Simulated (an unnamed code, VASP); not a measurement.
**Two plane-wave programs on HgTe**

File INCAR:

```
PREC = Accurate
ENCUT = 520
EDIFF = 1E-6
ISMEAR = 0
SIGMA = 0.02
LREAL = False
LASPH = True
NELM = 60
ALGO = Normal
ISIF = 2
LWAVE = False
LCHARG = True
GGA = PS
LELF = True
LVHAR = True
NBANDS = 36
```

Contents of KPOINTS:

```
regular mesh
0
Gamma
  12 12 4
```

The input POSCAR:

```
HgTe
1.0
    4.6031709958      0.0000000000      0.0000000000
   -2.3015854979      3.9864630204      0.0000000000
    0.0000000000      0.0000000000      9.9726213143
Hg Te
3 3
Direct
    0.3566827947      0.3566827947      0.0000000000
    0.0000000000      0.6433172053      0.6666666667
    0.6433172053      0.0000000000      0.3333333333
    0.4650760712      0.4650760712      0.5000000000
    0.0000000000      0.5349239288      0.1666666667
    0.5349239288      0.0000000000      0.8333333333
```

Input for the unnamed code:

```yaml
crystal:
  lattice:
    - [4.6031709958, 0.0, 0.0]
    - [-2.3015854979, 3.9864630204, 0.0]
    - [0.0, 0.0, 9.9726213143]
  atoms:
    - { symbol: Hg, position: [0.3566827947, 0.3566827947, 0.0] }
    - { symbol: Hg, position: [0.0, 0.6433172053, 0.6666666667] }
    - { symbol: Hg, position: [0.6433172053, 0.0, 0.3333333333] }
    - { symbol: Te, position: [0.4650760712, 0.4650760712, 0.5] }
    - { symbol: Te, position: [0.0, 0.5349239288, 0.1666666667] }
    - { symbol: Te, position: [0.5349239288, 0.0, 0.8333333333] }
basis:
  ecutwfc: 420
kpoints:
  mp_grid: { grid: [12, 12, 4] }
  band_path: { path: [VBM, CBM], npoints: 2 }
hamiltonian:
  xc: pbesol
scf:
  occupations: { method: gaussian, width: 0.02 }
output:
  forces: true
  stress: true
  eigenvalues: true
checkpoint:
  read: start.run
  write: ck
  compress: false
  write_wavefunctions: false
  write_every: 100000
```

Alike in both runs: task single point; functional PBEsol; k mesh 12 × 12 × 4; occupations gaussian, width 0.02 eV; no spin polarisation.

```csv
,VASP,unnamed code
version,VASP 6.6.1,unnamed code
potentials or method,"VASP PAW PBE potentials, release 64 (Hg, Te), cutoff 520 eV","scalar-relativistic, plane waves, PAW"
valence electrons in the cell,54,108
```

|  | VASP | unnamed code | unnamed code less VASP |
| --- | --- | --- | --- |
| gap on the k mesh at the Fermi level (eV) | 0.30 | 0.31 | +0.014 |
| least direct gap on the mesh (eV) | 0.38 | 0.40 | +0.017 |
| pressure (GPa) | -0.3 | -0.5 | -0.18 |
| traceless stress, the component that is largest in VASP (GPa) | 0.51 | 0.50 | -0.007 |
| rms of the force components (eV/Å) | 0.013 | 0.001 | -0.0118 |

VASP's potentials were made for PBE, not for PBEsol. Atom by atom the forces differ by 0.014 eV/Å (rms over components). VASP's potentials hold 54 valence electrons a cell and the unnamed code's 108, so a difference there can come from the potentials and not from the codes.

Spin-orbit coupling is off throughout.

Cost of the runs:

- unnamed code: 68 s of wall time on 1 thread of an Intel Xeon 6975P-C (Granite Rapids), started by `dft run input.yaml --threads 1 --pin off --max-ram 2560MiB --backend cpu --events-out ev --progress --plain --runs-dir out`.

Each run was timed once on a host shared with other jobs, which can slow it. A run may also have computed things that aren't shown. The unnamed code was a development build.
